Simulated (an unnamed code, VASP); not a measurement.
## One calculation of Ge, two programs

```xyz
2
Lattice="0.0000 2.8109 2.8109 2.8109 0.0000 2.8109 2.8109 2.8109 0.0000" Properties=species:S:1:pos:R:3 pbc="T T T"
Ge    0.0000    0.0000    0.0000
Ge    1.4055    1.4055    1.4055
```

Alike in both runs: functional LDA; k mesh 14 × 14 × 14; occupations gaussian, width 0.1 eV; no spin polarisation.

The unnamed code relaxed the structure, and its values are those at the end. VASP's run is a single point on that final structure, the one shown.

|  | VASP | unnamed code |
| --- | --- | --- |
| version | VASP 6.6.1 | unnamed code |
| potentials or method | VASP PAW LDA potentials, release 64 (Ge_d) | scalar-relativistic, plane waves, PAW |
| plane-wave cutoff (eV) | 520 | 420 |
| valence electrons in the cell | 28 | 28 |

VASP gave:

| Item | Value |
| --- | --- |
| gap on the k mesh at the Fermi level (eV) | none |
| pressure (GPa) | 0.2 |

Which values does the unnamed code return?

gap on the k mesh at the Fermi level (eV): none; pressure (GPa): 0.0.

LDA's correlation is that of Perdew and Zunger in VASP and of Perdew and Wang (1992) in the unnamed code. A gap of «none» marks a metal or a gap that the smearing closes.

How long it took:

- unnamed code: 3.9 s of wall time on 4 threads of an Intel Xeon Platinum 8488C (Sapphire Rapids), started by `dft run input.yaml --threads 4 --pin off --max-ram 10240MiB --backend cpu --events-out ev --progress --plain --runs-dir out`.

Each time is that of a single run on a shared host, so it is rough. The unnamed code's time covers its whole relaxation, of 4 steps. The unnamed code was a development build.
